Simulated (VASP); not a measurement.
# Al16N16F (a cell with a defect): relaxation of the atoms with PBE

The system is Al16N16F (a cell with a defect).

```
Al N F
1.0
     6.25951    0.00000    0.00000
    -3.12976    5.42090    0.00000
     0.00000    0.00000   10.03481
Al N F
16 16 1
Direct
  0.33333 0.16667 0.24962
  0.16667 0.33333 0.49962
  0.33333 0.16667 0.74962
  0.16667 0.33333 0.99962
  0.33333 0.66667 0.24962
  0.16667 0.83333 0.49962
  0.33333 0.66667 0.74962
  0.16667 0.83333 0.99962
  0.83333 0.16667 0.24962
  0.66667 0.33333 0.49962
  0.83333 0.16667 0.74962
  0.66667 0.33333 0.99962
  0.83333 0.66667 0.24962
  0.66667 0.83333 0.49962
  0.83333 0.66667 0.74962
  0.66667 0.83333 0.99962
  0.33333 0.16667 0.44038
  0.16667 0.33333 0.19038
  0.33333 0.16667 0.94038
  0.16667 0.33333 0.69038
  0.33333 0.66667 0.44038
  0.16667 0.83333 0.19038
  0.33333 0.66667 0.94038
  0.16667 0.83333 0.69038
  0.83333 0.16667 0.44038
  0.66667 0.33333 0.19038
  0.83333 0.16667 0.94038
  0.66667 0.33333 0.69038
  0.83333 0.66667 0.44038
  0.66667 0.83333 0.19038
  0.83333 0.66667 0.94038
  0.66667 0.83333 0.69038
  0.00000 0.00000 0.34500
```

```json
{
 "Program": "VASP 6.6.1",
 "Task": "relaxation of the atoms",
 "Functional": "PBE",
 "Potentials or basis": "VASP PAW PBE potentials, release 64 (Al, N, F)",
 "Cutoff": "520 eV",
 "k mesh": "1 × 1 × 1, shifted",
 "Occupations": "fermi-dirac, width 0.01 eV",
 "Spin": "no spin polarisation",
 "Dipole correction": "no",
 "Charge": "1",
 "Further INCAR settings": "LREAL = Auto; ALGO = Normal; EDIFF = 1e-06; IBRION = 2; EDIFFG = -0.03; NSW = 100; NELECT = 134.0"
}
```

```
Energy gained by relaxing    : 39.1 meV/atom
Ionic steps                  : 14
Largest force after relaxing : 0.027 eV/Å
```

Forces on the atoms (eV/Å):
```
Al  -0.006 -0.003  0.005
Al   0.000 -0.001 -0.001
Al  -0.004 -0.002 -0.001
Al   0.000 -0.003  0.015
Al   0.000  0.000 -0.003
Al  -0.001  0.001 -0.001
Al   0.000  0.000  0.010
Al  -0.003  0.001  0.015
Al   0.006 -0.003  0.005
Al   0.000  0.000 -0.005
Al   0.004 -0.002 -0.001
Al   0.000  0.000  0.008
Al   0.000  0.007  0.005
Al   0.001  0.001 -0.001
Al   0.000  0.005 -0.001
Al   0.003  0.001  0.015
N    0.000  0.000 -0.009
N    0.000  0.024  0.001
N   -0.005 -0.003  0.004
N    0.000  0.002 -0.011
N    0.000  0.000  0.014
N    0.020 -0.012  0.001
N    0.000  0.000 -0.007
N    0.001 -0.001 -0.011
N    0.000  0.000 -0.009
N    0.000  0.000 -0.027
N    0.005 -0.003  0.004
N    0.000  0.000  0.000
N    0.000  0.000 -0.009
N   -0.020 -0.012  0.001
N    0.000  0.006  0.004
N   -0.001 -0.001 -0.011
F    0.000  0.000  0.002
```

The path:
| step | energy change (eV) | largest force (eV/Å) | pressure (GPa) |
| --- | --- | --- | --- |
| 1 | 0.0000 | 2.8680 | 0.26 |
| 2 | -0.7441 | 1.8426 | 0.04 |
| 3 | -0.8023 | 1.8978 | -0.11 |
| 4 | -1.1318 | 0.8893 | -0.10 |
| 5 | -1.1847 | 0.8573 | -0.02 |
| 6 | -1.2592 | 0.3673 | -0.12 |
| 7 | -1.2634 | 0.2869 | -0.12 |
| 8 | -1.2779 | 0.1272 | -0.13 |
| 9 | -1.2782 | 0.1322 | -0.13 |
| 10 | -1.2857 | 0.0735 | -0.11 |
| 11 | -1.2872 | 0.0660 | -0.10 |
| 12 | -1.2890 | 0.0584 | -0.11 |
| 13 | -1.2890 | 0.0550 | -0.11 |
| 14 | -1.2895 | 0.0272 | -0.12 |

Final structure:
```xyz
33
Lattice="6.2595 0.0000 0.0000 -3.1298 5.4209 0.0000 0.0000 0.0000 10.0348" Properties=species:S:1:pos:R:3 pbc="T T T"
Al    1.5566    0.8987    2.5080
Al    0.0000    1.8117    5.0559
Al    1.5605    0.9009    7.5380
Al    0.0000    1.8149    9.9938
Al    0.0000    3.6139    2.5460
Al   -1.5608    4.5151    5.0559
Al    0.0000    3.6139    7.5076
Al   -1.5580    4.5134    9.9938
Al    4.7030    0.8987    2.5080
Al    3.1298    1.8070    5.0732
Al    4.6990    0.9009    7.5380
Al    3.1298    1.8070    0.0111
Al    3.1298    3.6235    2.5080
Al    1.5608    4.5151    5.0559
Al    3.1298    3.6190    7.5380
Al    1.5580    4.5134    9.9938
N     1.6007    0.9242    4.5048
N     0.0000    1.8968    1.8403
N     1.5697    0.9063    9.4373
N     0.0000    1.8046    6.9538
N     0.0000    3.6139    4.4456
N    -1.4871    4.4725    1.8403
N     0.0000    3.6139    9.3953
N    -1.5669    4.5186    6.9538
N     4.6588    0.9242    4.5048
N     3.1298    1.8070    1.9320
N     4.6898    0.9063    9.4373
N     3.1298    1.8070    6.9781
N     3.1298    3.5725    4.5048
N     1.4871    4.4725    1.8403
N     3.1298    3.6084    9.4373
N     1.5669    4.5186    6.9538
F    -3.1298    5.4209    3.1052
```

Levels at points of the mesh, in eV from the Fermi level:
| k point | band 64 | band 65 | band 66 | band 67 | band 68 | band 69 | band 70 | band 71 |
| --- | --- | --- | --- | --- | --- | --- | --- | --- |
| (0.25, 0.25, 0.25) | -0.38 | -0.25 | -0.11 | -0.09 | 0.09 | 5.93 | 6.31 | 6.56 |

It took 14 min on 1 thread of Oxide Virtual Turin-like Processor (shared host), peak memory 0.45 GiB.

Caveat: the k points lie up to 1.16 Å⁻¹ apart, too coarse for converged energies, forces and pressures; the cell carries a net charge on a neutralising background, which shifts energy and pressure; the cell is charged against a uniform background, so pressure and absolute levels hang on convention.
